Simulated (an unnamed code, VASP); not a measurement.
**One calculation of ZnS, two programs**

File INCAR:

```
SYSTEM = ZnS
  PREC = Accurate
  ENCUT = 520
  EDIFF = 1E-6
  ISMEAR = -1
  SIGMA = 0.05
  LREAL = .FALSE.
  LASPH = .TRUE.
  NELM = 80
  ALGO = Normal
  ISIF = 2
  LWAVE = .FALSE.
  LCHARG = .FALSE.
  GGA = PE
  NBANDS = 26
```

File KPOINTS:

```
Automatic mesh
0
G
  10 10 6
  0 0 0
```

POSCAR

```
ZnS
1.0
    3.4031026285      0.0000000000      0.0000000000
   -1.7015513142      2.9471733280      0.0000000000
    0.0000000000      0.0000000000      5.7961260911
Zn S
2 2
Direct
    0.3333333333      0.6666666667      0.0065851619
    0.6666666667      0.3333333333      0.5065851619
    0.3333333333      0.6666666667      0.3694148381
    0.6666666667      0.3333333333      0.8694148381
```

Input for the unnamed code:

```yaml
crystal:
  lattice:
    - [3.4031026285, 0.0, 0.0]
    - [-1.7015513142, 2.947173328, 0.0]
    - [0.0, 0.0, 5.7961260911]
  atoms:
    - { symbol: Zn, position: [0.3333333333, 0.6666666667, 0.0065851619] }
    - { symbol: Zn, position: [0.6666666667, 0.3333333333, 0.5065851619] }
    - { symbol: S, position: [0.3333333333, 0.6666666667, 0.3694148381] }
    - { symbol: S, position: [0.6666666667, 0.3333333333, 0.8694148381] }
kpoints:
  mp_grid: { grid: [10, 10, 6] }
scf:
  occupations: { method: fermi_dirac, width: 0.05 }
hamiltonian:
  xc: pbe
  pseudopotentials: { kind: paw }
output:
  forces: true
  stress: true
  eigenvalues: true
  populations: true
```

Change from the starting cell: volume scaled by 0.72, PAW files.

Alike in both runs: task single point; functional PBE; k mesh 10 × 10 × 6; occupations fermi-dirac, width 0.05 eV; no spin polarisation.

```csv
,VASP,unnamed code
version,VASP 6.6.1,unnamed code
potentials or method,"VASP PAW PBE potentials, release 64 (Zn, S)","PAW with the unnamed code's default frozen-core files, scalar-relativistic"
plane-wave cutoff (eV),520,420
valence electrons in the cell,36,36
```

VASP gave:

- gap on the k mesh at the Fermi level (eV): 2.81
- pressure (GPa): 46.8
- traceless stress, the component that is largest in VASP (GPa): 0.05

Q: What did the unnamed code give for the same quantities?

A: gap on the k mesh at the Fermi level (eV): 2.79; pressure (GPa): 46.4; traceless stress, the component that is largest in VASP (GPa): 0.02.

Both programs put the cell under a high pressure, so it lies far from rest at this level. The functional is the same, so the differences come from potentials, cutoffs and numerics.

How long it took:

|  | unnamed code | VASP |
| --- | --- | --- |
| wall time | 6.1 s | not given |
| run on | 1 thread | 1 core |
| processor | Intel Xeon Platinum 8375C (Ice Lake) | Intel Xeon 8259CL |
| launch command | `dft run input.yaml --threads 1 --pin off --max-ram 3072MiB --backend cpu --events-out ev --progress --plain --runs-dir out` | `mpirun -np 1 vasp_std > vasp.out` |

Each time is that of a single run on a host shared with other jobs, which can slow it. A run may also have computed things that aren't shown. The unnamed code was a development build. These times show the scale of the cost.
